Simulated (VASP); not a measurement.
Write the native input for VASP 6.6.1 that does the following.

| Property | Result |
| --- | --- |
| Task | single point |
| Functional | LDA |
| Potentials or basis | VASP PAW LDA potentials, release 64 (K_sv, Al, O) |
| Cutoff | 600 eV |
| k mesh | 6 × 6 × 6 |
| Occupations | methfessel-paxton, width 0.1 eV |
| Spin | no spin polarisation |
| Dipole correction | no |
| Further INCAR settings | ALGO = Normal; EDIFF = 1e-06; NBANDS = 23 |

The structure of KAlO3 lies in POSCAR:

```
KAlO3
1.0
    3.8670140000      0.0000000000      0.0000000000
    0.0000000000      3.8670140000      0.0000000000
    0.0000000000      0.0000000000      3.8670140000
K Al O
1 1 3
Direct
    0.0000000000      0.0000000000      0.0000000000
    0.5000000000      0.5000000000      0.5000000000
    0.5000000000      0.5000000000      0.0000000000
    0.5000000000      0.0000000000      0.5000000000
    0.0000000000      0.5000000000      0.5000000000
```

These files were run (other wordings do the same):

INCAR

```
ALGO = Normal
EDIFF = 1E-6
ENCUT = 600
GGA = CA
GGA_COMPAT = False
ISIF = 2
ISMEAR = 1
LASPH = True
LCHARG = False
LREAL = False
LWAVE = False
NBANDS = 23
NELM = 120
PREC = Accurate
SIGMA = 0.1
```

KPOINTS

```
k-points
0
Gamma
  6 6 6
```

Potentials or basis: VASP PAW LDA potentials, release 64 (K_sv, Al, O).

The run is started by

```console
$ cat potpaw_LDA.64/K_sv/POTCAR potpaw_LDA.64/Al/POTCAR potpaw_LDA.64/O/POTCAR > POTCAR
$ mpirun -np 1 vasp_std > vasp.out
```

It gave:

```json
{"Pressure": "-10.9 GPa", "Band gap on the k mesh": "zero (bands 15 and 16 overlap by 0.93 eV)"}
```

Caveat: the cell stands under tension.

Wall time 14 s on 1 thread of Intel(R) Xeon(R) Processor (Emerald Rapids), on a shared host, peak memory 0.17 GiB.
